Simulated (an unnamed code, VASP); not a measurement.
## KI in VASP and in the unnamed code

```
CELL_PARAMETERS angstrom
0.00000 3.55980 3.52455
3.55980 0.00000 3.52455
3.55980 3.55980 0.00000
ATOMIC_POSITIONS crystal
K 0.00000 0.00000 0.00000
I 0.50000 0.50000 0.50000
```

Change from the starting cell: equal xx and yy strain of +1 %, crystal datasets.

Alike in both runs: task electric field gradients; functional PBEsol; k mesh 8 × 8 × 8; occupations fermi-dirac, width 0.01 eV; no spin polarisation.

|  | VASP | unnamed code |
| --- | --- | --- |
| version | VASP 6.6.1 | unnamed code |
| potentials or method | VASP PAW PBE potentials, release 64 (K_sv, I), cutoff 400 eV | all-electron PAW with datasets made for the crystal, scalar-relativistic |

|  | VASP | unnamed code | unnamed code less VASP |
| --- | --- | --- | --- |
| gap on the k mesh at the Fermi level (eV) | 3.79 | 3.79 | +0.003 |
| pressure (GPa) | -0.4 | -0.4 | -0.03 |
| traceless stress, the component that is largest in VASP (GPa) | 0.15 | 0.14 | -0.003 |
| size of Vzz on the site where it differs most (V/Å²) | 2.0 | 1.9 | -0.10 |

VASP's potentials were made for PBE, not for PBEsol. The unnamed code ran all-electron here, and VASP with PAW potentials.

Neither program's run includes spin-orbit coupling.

How long it took:

|  | VASP | unnamed code |
| --- | --- | --- |
| wall time | not given | 7.8 s |
| run on | 1 core | 1 thread |
| processor | Intel Xeon 8259CL | Intel Xeon Platinum 8375C (Ice Lake) |
| launch command | `mpirun -np 1 vasp_std > vasp.out` | `dft run input.yaml --threads 1 --pin off --max-ram 3072MiB --backend cpu --events-out ev --progress --plain --runs-dir out` |

Each run was timed once on a shared host, so it is rough. A time includes anything else that the run computed. The unnamed code was a development build. These times show the scale of the cost.
